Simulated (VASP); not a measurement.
C, 2 atoms in the cell. The cell holds a slab with vacuum, 2 atoms: a = 2.536 Å, b = 2.536 Å, c = 28.000 Å, α = 90.00°, β = 90.00°, γ = 120.00°. 

```yaml
Program: VASP 6.6.1
Task: single point
Functional: PBE
Dispersion: D3(BJ)
Potentials_or_basis: VASP PAW PBE potentials, release 64 (C)
Cutoff: 520 eV
k_mesh: 21 × 21 × 1
Occupations: gaussian, width 0.1 eV
Spin: no spin polarisation
Dipole_correction: yes
Further_INCAR_settings: ALGO = Normal; EDIFF = 1e-06; NBANDS = 11; NELMDL = -8
```

Potentials or basis: VASP PAW PBE potentials, release 64 (C).

Launch:

```sh
$ cat potpaw_PBE.64/C/POTCAR > POTCAR
$ mpirun -np 1 vasp_std > vasp.out
```

Hardware: 1 thread of Intel Xeon 8481C, on a shared host.

Question: How long does it take, and how much memory?

Answer: Wall time 120 s on 1 thread of Intel Xeon 8481C, on a shared host, peak memory 0.3 GiB. Counts: scf iterations 24, k points 48.
